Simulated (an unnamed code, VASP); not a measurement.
MgCd3Se3 in VASP and in the unnamed code

```xyz
7
Lattice="4.7405 0.0000 0.0000 -2.3702 4.1054 0.0000 0.0000 0.0000 10.6781" Properties=species:S:1:pos:R:3 pbc="T T T"
Mg    0.0000    0.0000    5.3391
Cd    0.0000    0.0000    2.5450
Cd    0.0000    0.0000    8.1331
Cd    0.0000    0.0000    0.0000
Se    2.3702    0.0000    0.0000
Se   -1.1851    2.0527    0.0000
Se    1.1851    2.0527    0.0000
```

Alike in both runs: task relaxation of cell and atoms; functional PBE; k mesh 4 × 4 × 2; occupations gaussian, width 0.2 eV; no spin polarisation.

|  | VASP | unnamed code |
| --- | --- | --- |
| version | VASP 6.6.1 | unnamed code |
| potentials or method | VASP PAW PBE potentials, release 64 (Mg, Cd, Se), cutoff 600 eV | scalar-relativistic, plane waves, PAW |
| valence electrons in the cell | 56 | 118 |

The unnamed code gave:

```
gap on the k mesh at the Fermi level, each at its own relaxed structure (eV) : none
relaxed volume (Å³/atom)                                                     : 48.56
relaxed length of the cell vector where the two differ most in proportion (Å)              : 11.554
```

Which values does VASP return?

gap on the k mesh at the Fermi level, each at its own relaxed structure (eV): none; relaxed volume (Å³/atom): 47.87; relaxed length of the cell vector where the two differ most in proportion (Å): 11.471.

A gap of «none» marks a metal or a gap that the smearing closes. VASP's potentials hold 56 valence electrons a cell and the unnamed code's 118, so a difference there can come from the potentials and not from the codes.

The k mesh is coarse, so the values compare programs but aren't converged. Noted on VASP's run: the volume moved by over 15 %.

How long it took:

- unnamed code: 78 s of wall time on 1 thread of an Intel Xeon Platinum 8259CL (Skylake/Cascade Lake), started by `dft run input.yaml --threads 1 --pin off --max-ram 2560MiB --backend cpu --events-out ev --progress --plain --runs-dir out`.

Each run was timed once on a host shared with other jobs, which can slow it. The unnamed code's time covers its whole relaxation, of 9 steps. The unnamed code was a development build.
